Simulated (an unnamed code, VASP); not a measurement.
**Cs2Si3: VASP beside the unnamed code**

The input INCAR:

```
SYSTEM = Cs2Si3
PREC = Accurate
ENCUT = 600
EDIFF = 1E-7
ISMEAR = 0
SIGMA = 0.1
LREAL = .False.
LASPH = .True.
NELM = 100
ALGO = Normal
ISIF = 3
LWAVE = .False.
LCHARG = .False.
GGA = PE
IBRION = 2
NSW = 90
EDIFFG = -0.04
```

KPOINTS

```
Automatic mesh
0
Gamma
  6 6 4
  0 0 0
```

Contents of POSCAR:

```
Cs2Si3
1.0
    4.6166191172      0.0000000000      0.0000000000
   -2.3083095586      3.9981094350      0.0000000000
    0.0000000000      0.0000000000      7.1827094386
Cs Si
2 3
Direct
    0.3333333333      0.6666666667      0.2450000000
    0.6666666667      0.3333333333      0.7550000000
    0.0000000000      0.0000000000      0.0000000000
    0.3333333333      0.6666666667      0.6450000000
    0.6666666667      0.3333333333      0.3550000000
```

Input for the unnamed code:

```yaml
crystal:
  lattice:
    - [4.6166191172, 0.0, 0.0]
    - [-2.3083095586, 3.998109435, 0.0]
    - [0.0, 0.0, 7.1827094386]
  atoms:
    - { symbol: Cs, position: [0.3333333333, 0.6666666667, 0.245] }
    - { symbol: Cs, position: [0.6666666667, 0.3333333333, 0.755] }
    - { symbol: Si, position: [0.0, 0.0, 0.0] }
    - { symbol: Si, position: [0.3333333333, 0.6666666667, 0.645] }
    - { symbol: Si, position: [0.6666666667, 0.3333333333, 0.355] }
basis:
  ecutwfc: 420
kpoints:
  mp_grid: { grid: [6, 6, 4] }
hamiltonian:
  xc: pbe
scf:
  occupations: { method: gaussian, width: 0.1 }
  lower_state_search: "off"
output:
  forces: true
  stress: true
  eigenvalues: true
relax:
  adjacent_minimum: "off"
  f_tol: 0.04
  max_steps: 70
  cell: { stress_tol: 0.4 }
```

Alike in both runs: task relaxation of cell and atoms; functional PBE; k mesh 6 × 6 × 4; occupations gaussian, width 0.1 eV; no spin polarisation.

```csv
,VASP,unnamed code
version,VASP 6.6.1,unnamed code
potentials or method,"VASP PAW PBE potentials, release 64 (Cs_sv, Si), cutoff 600 eV","scalar-relativistic, plane waves, PAW"
valence electrons in the cell,30,30
```

The unnamed code gave:

* gap on the k mesh at the Fermi level, each at its own relaxed structure (eV): none
* relaxed volume (Å³/atom): 33.66
* relaxed length of the cell vector where the two differ most in proportion (Å): 12.660

Question: Which values does VASP return?

Answer: gap on the k mesh at the Fermi level, each at its own relaxed structure (eV): none; relaxed volume (Å³/atom): 35.67; relaxed length of the cell vector where the two differ most in proportion (Å): 13.064.

A gap of «none» marks a metal or a gap that the smearing closes. One of these differences is far larger than is usual between the two programs; its cause wasn't traced.

Neither program's run includes spin-orbit coupling. Noted on VASP's run: the volume moved by over 15 %.

Run times:

|  | VASP | unnamed code |
| --- | --- | --- |
| wall time | not given | 270 s |
| run on | 1 core | 1 thread |
| processor | Intel Xeon 6975P-C (Granite Rapids) | AMD EPYC (Zen 3) |
| launch command | `mpirun -np 1 vasp_std > vasp.out` | `dft run input.yaml --threads 1 --pin off --max-ram 2560MiB --backend cpu --events-out ev --progress --plain --runs-dir out` |

Each time is that of a single run on a host shared with other jobs, which can slow it. The unnamed code's time covers its whole relaxation, of 23 steps. The unnamed code was a development build. These times show the scale of the cost.
